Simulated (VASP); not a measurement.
Write the native input for VASP 6.6.1 that does the following.

```
Task                   : single point
Functional             : PBEsol
Potentials or basis    : VASP PAW PBE potentials, release 64 (Ba_sv)
Cutoff                 : 500 eV
k mesh                 : 10 × 10 × 10
Occupations            : gaussian, width 0.1 eV
Spin                   : no spin polarisation
Dipole correction      : no
Further INCAR settings : ALGO = Normal; EDIFF = 1e-06; NBANDS = 11
```

The structure of Ba lies in POSCAR:

```
Ba
1.0
    4.1036915921      0.0000000000      0.0000000000
    0.0000000000      3.8686285397      0.0000000000
    0.0000000000      0.0000000000      3.8686285397
Ba
1
Direct
    0.0000000000      0.0000000000      0.0000000000
```

This cell differs from its parent crystal: strained.

These files were run (other wordings do the same):

INCAR

```
SYSTEM = Ba
ALGO = Normal ; EDIFF = 1E-6
ENCUT = 500 ; GGA = PS
GGA_COMPAT = .FALSE. ; ISIF = 2
ISMEAR = 0 ; LASPH = .TRUE.
LCHARG = .FALSE. ; LREAL = .FALSE.
LWAVE = .FALSE. ; NBANDS = 11
NELM = 120 ; PREC = Accurate
SIGMA = 0.1
```

KPOINTS

```
k-points
0
G
  10 10 10
  0 0 0
```

Potentials or basis: VASP PAW PBE potentials, release 64 (Ba_sv).

The run is started by

```sh
$ cat potpaw_PBE.64/Ba_sv/POTCAR > POTCAR
$ mpirun -np 1 vasp_std > vasp.out
```

Results of the run:

* Pressure: -0.5 GPa
* Band gap on the k mesh: zero (bands 5 and 6 overlap by 0.11 eV)

Caveat: the cell differs from its parent crystal (strained); the PAW data sets were made with another functional, which shifts forces and pressure a little; spin-orbit coupling is left out, which moves the levels of the heavy elements.

Run time: 38 s on 1 thread of Intel Xeon 8481C (shared host), peak memory 0.21 GiB.
